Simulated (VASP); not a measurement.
Here is a VASP 6.6.1 calculation.

File INCAR:

```
PREC = Accurate ; ENCUT = 520
EDIFF = 1E-6 ; ISMEAR = 0
SIGMA = 0.1 ; LREAL = False
LASPH = True ; NELM = 100
ALGO = Normal ; ISIF = 2
LWAVE = False ; LCHARG = True
GGA = PE ; LELF = True
LVHAR = True ; NBANDS = 16
```

Contents of KPOINTS:

```
Automatic mesh
0
Gamma
  10 10 10
```

Contents of POSCAR:

```
NaTe2
1.0
    4.4967665384      0.0000000000      0.0000000000
    0.0000000000      4.4967665384      0.0000000000
    0.0000000000      0.0000000000      4.9894728735
Na Te
1 2
Direct
    0.0000000000      0.0000000000      0.5000000000
    0.5000000000      0.0000000000      0.0000000000
    0.0000000000      0.5000000000      0.0000000000
```

Potentials or basis: VASP PAW PBE potentials, release 64 (Na_pv, Te).

The run is started by

```console
$ cat potpaw_PBE.64/Na_pv/POTCAR potpaw_PBE.64/Te/POTCAR > POTCAR
$ mpirun -np 1 vasp_std > vasp.out
```

(1) Predict the band gap on the k mesh.

(2) What does it give for the pressure?

## Answers

(1) zero (an odd number of electrons rules out a gap without spin polarisation).

(2) 0.0 GPa.

Caveat: spin-orbit coupling is left out, which moves the levels of the heavy elements; an odd number of electrons without spin polarisation forces a metal; a magnetic or distorted state may lie lower.

The PBE single point behind this (3 atoms in its input) took 73 s on one MPI rank of Intel Xeon 6975P-C (Granite Rapids). The host was shared, so the time is rough.
